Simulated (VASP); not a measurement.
Fe: single point with PBE

Fe:

```
Fe
1.0
     2.43416    0.00000    0.00000
    -1.21708    2.10804    0.00000
     0.00000    0.00000    3.76510
Fe
2
Direct
  0.33333 0.66667 0.25000
  0.66667 0.33333 0.75000
```

This cell differs from its parent crystal: zz strain of -2 %.

```yaml
Program: VASP 6.6.1
Task: single point
Functional: PBE
Potentials_or_basis: VASP PAW PBE potentials, release 64 (Fe)
Cutoff: 600 eV
k_mesh: 17 × 17 × 10
Occupations: fermi-dirac, width 0.08 eV
Spin: no spin polarisation
```

```
Pressure               : 17.5 GPa
Band gap on the k mesh : zero (bands 8 and 9 overlap by 1.92 eV)
```

Stress tensor (GPa, compression positive):
```
13.54  0.00  0.00
 0.00 13.54  0.00
 0.00  0.00 25.31
```

Levels at points of the mesh, in eV from the Fermi level:
```csv
k point,band 5,band 6,band 7,band 8,band 9,band 10,band 11,band 12
"(0.00, 0.00, 0.00)",-1.50,-1.27,-1.27,-1.03,-1.03,0.77,0.77,0.86
"(0.00, 0.00, 0.50)",-1.98,-1.98,-1.98,-1.98,0.36,0.36,0.36,0.36
```

Wall time 31 s on 1 thread of AMD EPYC 9R45 96-Core Processor (Zen 5) (shared host), peak memory 0.15 GiB.

Caveat: the cell differs from its parent crystal (zz strain of -2 %); the cell stands under pressure; the run has no spin polarisation. Spin polarisation is off, so any magnetic state and its effect on volume and gap are missing.
